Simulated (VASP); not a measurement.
**InSb3: single point with PBEsol+D3(BJ)**

The system is InSb3.

```
In Sb
1.0
    -4.65182    0.00000    0.00000
     0.00000    4.65182    4.65182
     0.00000    4.65182   -4.65182
In Sb
2 6
Direct
  0.00000 0.00000 0.00000
  0.00000 0.50000 0.50000
  0.50000 0.25000 0.75000
  0.50000 0.75000 0.25000
  0.00000 0.50000 0.00000
  0.00000 0.00000 0.50000
  0.50000 0.25000 0.25000
  0.50000 0.75000 0.75000
```

| Item | Value |
| --- | --- |
| Program | VASP 6.6.1 |
| Task | single point |
| Functional | PBEsol |
| Dispersion | D3(BJ) |
| Potentials or basis | VASP PAW PBE potentials, release 64 (In_d, Sb) |
| Cutoff | 520 eV |
| k mesh | 8 × 6 × 6 |
| Occupations | gaussian, width 0.15 eV |
| Spin | no spin polarisation |
| Dipole correction | no |
| Further INCAR settings | ALGO = Normal; EDIFF = 1e-06; NBANDS = 38 |

```
Pressure                   : -0.1 GPa
Band gap on the k mesh     : zero (bands 28 and 29 overlap by 2.14 eV)
Dispersion energy per atom : -0.499 eV
```

Levels at points of the mesh, in eV from the Fermi level:
| k point | band 26 | band 27 | band 28 | band 29 | band 30 | band 31 |
| --- | --- | --- | --- | --- | --- | --- |
| (0.00, 0.00, 0.00) | -1.20 | -1.20 | -0.29 | 0.53 | 0.53 | 0.53 |
| (0.50, 0.00, 0.00) | -2.37 | -1.26 | -1.02 | 2.46 | 2.46 | 2.54 |
| (0.00, 0.50, 0.00) | -1.24 | -0.52 | -0.52 | 0.35 | 0.35 | 0.54 |
| (0.50, 0.50, 0.00) | -1.28 | -0.12 | -0.12 | 1.23 | 1.23 | 2.00 |
| (0.00, 0.50, 0.50) | -2.36 | -1.26 | -1.26 | -1.02 | -1.02 | 2.46 |
| (0.50, 0.50, 0.50) | -1.51 | -1.21 | -1.21 | -1.20 | -1.20 | -0.29 |

Run time: 4.1 min on 1 thread of Intel Xeon 8481C, with other jobs on the host, peak memory 0.49 GiB.

Caveat: the PAW data sets were made with another functional, which shifts forces and pressure a little; spin-orbit coupling is left out, which moves the levels of the heavy elements.
